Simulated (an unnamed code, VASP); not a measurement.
# One calculation of ZrH, two programs

```
Zr H
1.0
     3.19028    0.00000    0.00000
     0.00000    3.19028    0.00000
     0.14972    0.00000    4.99051
Zr H
2 2
Direct
  0.00000 0.50000 0.00000
  0.50000 0.00000 0.50000
  0.99045 0.00000 0.75012
  0.00955 0.00000 0.24988
```

Change from the starting cell: shear of c along a, cell held, atoms relaxed: +3.0 %.

Alike in both runs: functional PBEsol; k mesh 16 × 16 × 10; occupations gaussian, width 0.1 eV; no spin polarisation.

The unnamed code relaxed the structure, and its values are those at the end. VASP's run is a single point on that final structure, the one shown.

|  | VASP | unnamed code |
| --- | --- | --- |
| version | VASP 6.6.1 | unnamed code |
| potentials or method | VASP PAW PBE potentials, release 64 (Zr_sv, H), cutoff 520 eV | scalar-relativistic, plane waves, PAW |
| valence electrons in the cell | 26 | 26 |

```tsv
	VASP	unnamed code	unnamed code less VASP
gap on the k mesh at the Fermi level (eV)	none	none	-
pressure (GPa)	0.1	0.0	-0.05
```

VASP's potentials were made for PBE, not for PBEsol. A gap of «none» marks a metal or a gap that the smearing closes. The unnamed code's warnings: stress scf threshold loose.

Run times:

- unnamed code: 103 s of wall time on 1 thread of an Arm Neoverse V1, started by `dft run input.yaml --threads 1 --pin off --max-ram 2560MiB --backend cpu --events-out ev --progress --plain --runs-dir out`.

Each time is that of a single run on a host shared with other jobs, which can slow it. The unnamed code's time covers its whole relaxation, of 3 steps. The unnamed code was a development build. These times show the scale of the cost.
